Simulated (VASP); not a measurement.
Here is a VASP 6.6.1 calculation.

File INCAR:

```
PREC = Accurate
ENCUT = 520
EDIFF = 1E-6
ISMEAR = 0
SIGMA = 0.01
LREAL = Auto
LASPH = True
NELM = 80
ALGO = Normal
ISIF = 2
LWAVE = False
LCHARG = False
GGA = PE
NBANDS = 202
KPAR = 2
NCORE = 2
```

KPOINTS

```
Automatic mesh
0
Gamma
  2 2 2
  0.5 0.5 0.5
```

Contents of POSCAR:

```
ZnGa15HO24
1.0
    4.8247076521     -1.5417565259      5.7191861571
    6.2274305605      4.6252695777      0.0114918243
   -1.4027229084      6.1670261037      5.7076943328
Zn Ga O H
1 15 24 1
Direct
    0.6749288883      0.4877183086      0.0538828316
    0.9653425620      0.2158958997      0.8320113594
    0.4677170935      0.7139118188      0.3292680185
    0.2123910560      0.9688716679      0.5763716968
    0.0394980855      0.7887102839      0.1673596113
    0.2857613575      0.5389529187      0.9181726590
    0.7846743116      0.0315947899      0.4214677385
    0.5375074664      0.2913057062      0.6677282052
    0.9051995558      0.4189419799      0.4228886132
    0.1684728841      0.1581937591      0.1620164547
    0.6484564382      0.6767603103      0.6588565296
    0.4032730715      0.9254857615      0.9016807108
    0.8504871379      0.8372210393      0.8355709189
    0.1017974096      0.5860615936      0.5871887285
    0.6060349176      0.0823167135      0.0849144005
    0.3515247614      0.3362111597      0.3378687328
    0.4259435834      0.9129601319      0.6705434354
    0.6793218858      0.6515620483      0.4318931020
    0.1800862700      0.1520395221      0.9311393494
    0.9177256110      0.3865870888      0.1889516233
    0.3224398095      0.3521186379      0.5704667787
    0.5742694066      0.1008424679      0.3169597955
    0.0727832960      0.6024221342      0.8184758844
    0.8270953870      0.8448317770      0.0679624819
    0.6560470853      0.7090960210      0.8824647631
    0.9152251385      0.4360189507      0.6529625692
    0.4181959001      0.9359030282      0.1512291193
    0.1636237705      0.1889143732      0.3996677059
    0.0858500640      0.5676728277      0.3454172095
    0.3351435107      0.3203526502      0.0972200429
    0.8444463708      0.8148551564      0.5934233627
    0.5880024892      0.0732371161      0.8453499238
    0.7528944100      0.2433260102      0.5028958136
    0.0014816353      0.9965643043      0.2547319433
    0.5015407924      0.4984877045      0.7545539544
    0.2545273483      0.7465356532      0.0025006662
    1.0004094203      0.0107339669      0.7419820365
    0.2503015815      0.7610006936      0.4917988659
    0.7535491596      0.2490754115      0.9932650793
    0.4931119835      0.5088290945      0.2513589130
    0.8447731587      0.2981918806      0.2329528081
```

Potentials or basis: VASP PAW PBE potentials, release 64 (Zn, Ga_d, O, H).

Command:

```bash
$ cat potpaw_PBE.64/Zn/POTCAR potpaw_PBE.64/Ga_d/POTCAR potpaw_PBE.64/O/POTCAR potpaw_PBE.64/H/POTCAR > POTCAR
$ mpirun -np 4 vasp_std > vasp.out
```

Q: What does it give for the largest force?

A: 0.134 eV/Å.

Q: What does it give for the pressure?

A: 2.9 GPa.

Q: Estimate the band gap on the k mesh.

A: 2.86 eV.

Stress tensor (GPa, compression positive):
```
 3.07 -0.05 -0.87
-0.05  2.37 -0.02
-0.87 -0.02  3.16
```

Run time: the PBE single point behind this (41 atoms in its input) took 5.1 min on 4 MPI ranks of Intel Xeon Platinum 8259CL (Skylake/Cascade Lake). The host was shared, so the time is rough.
